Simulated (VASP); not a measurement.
Mo: single point with r2SCAN+rVV10

Crystal: Mo.

```
Mo
1.0
    -1.57159    1.57159    1.57159
     1.57159   -1.57159    1.57159
     1.57159    1.57159   -1.57159
Mo
1
Direct
  0.00000 0.00000 0.00000
```

| Item | Value |
| --- | --- |
| Program | VASP 6.6.1 |
| Task | single point |
| Functional | r2SCAN |
| Dispersion | rVV10 |
| Potentials or basis | VASP PAW PBE potentials, release 64 (Mo_sv) |
| Cutoff | 550 eV |
| k mesh | 18 × 18 × 18 |
| Occupations | gaussian, width 0.1 eV |
| Spin | no spin polarisation |
| Dipole correction | no |
| Further INCAR settings | ALGO = Normal; EDIFF = 1e-06; NBANDS = 13 |

The pressure is 1.5 GPa and the band gap on the k mesh is zero (bands 7 and 8 overlap by 5.62 eV).

Levels at points of the mesh, in eV from the Fermi level:
```
           k point  band 5  band 6  band 7  band 8  band 9  band 10
(0.00, 0.00, 0.00)   -7.71   -1.45   -1.45   -1.45    1.91     1.91
(0.50, 0.00, 0.00)   -5.66   -3.63    1.58    1.90    2.60     4.98
(0.50, 0.50, 0.50)   -5.73   -5.73    4.18    4.18    4.18     9.51
```

It took 2.1 min on 1 thread of Intel(R) Xeon(R) Processor (Emerald Rapids), on a shared host, peak memory 0.24 GiB.

Caveat: the PAW data sets were made with another functional, which shifts forces and pressure a little.
